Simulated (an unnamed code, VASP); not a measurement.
## Ni: VASP beside the unnamed code

```xyz
3
Lattice="0.0000 1.7593 -1.7593 -1.7593 0.0000 1.7593 3.5186 3.5186 3.5186" Properties=species:S:1:pos:R:3 pbc="T T T"
Ni    0.0000    0.0000    0.0000
Ni    0.0000    1.7593    1.7593
Ni    1.7593    3.5186    1.7593
```

Alike in both runs: task single point; functional PBE; k mesh 19 × 19 × 7; occupations fermi-dirac, width 0.05 eV; collinear spin.

|  | VASP | unnamed code |
| --- | --- | --- |
| version | VASP 6.6.1 | unnamed code |
| potentials or method | VASP PAW PBE potentials, release 64 (Ni), cutoff 520 eV | all-electron LAPW, scalar-relativistic |

|  | VASP | unnamed code | unnamed code less VASP |
| --- | --- | --- | --- |
| pressure (GPa) | 0.0 | 0.1 | +0.12 |
| net moment per atom (μB) | 0.63 | 0.65 | +0.018 |
| size of the moment on the site where the two differ most (μB) | 0.64 | 0.67 | +0.031 |

Site moments also hang on the region over which each program counts them. The unnamed code ran all-electron here, and VASP with PAW potentials.

How long it took:

|  | VASP | unnamed code |
| --- | --- | --- |
| wall time | not given | 65 s |
| run on | 1 core | 4 threads |
| processor | Intel Xeon 8259CL | Arm Neoverse V2 |
| launch command | `mpirun -np 1 vasp_std > vasp.out` | `dft run input.yaml --threads 4 --pin off --max-ram 12288MiB --backend cpu --events-out ev --progress --plain --runs-dir out` |

Each time is that of a single run on a shared host, so it is rough. A time includes anything else that the run computed. The unnamed code was a development build.
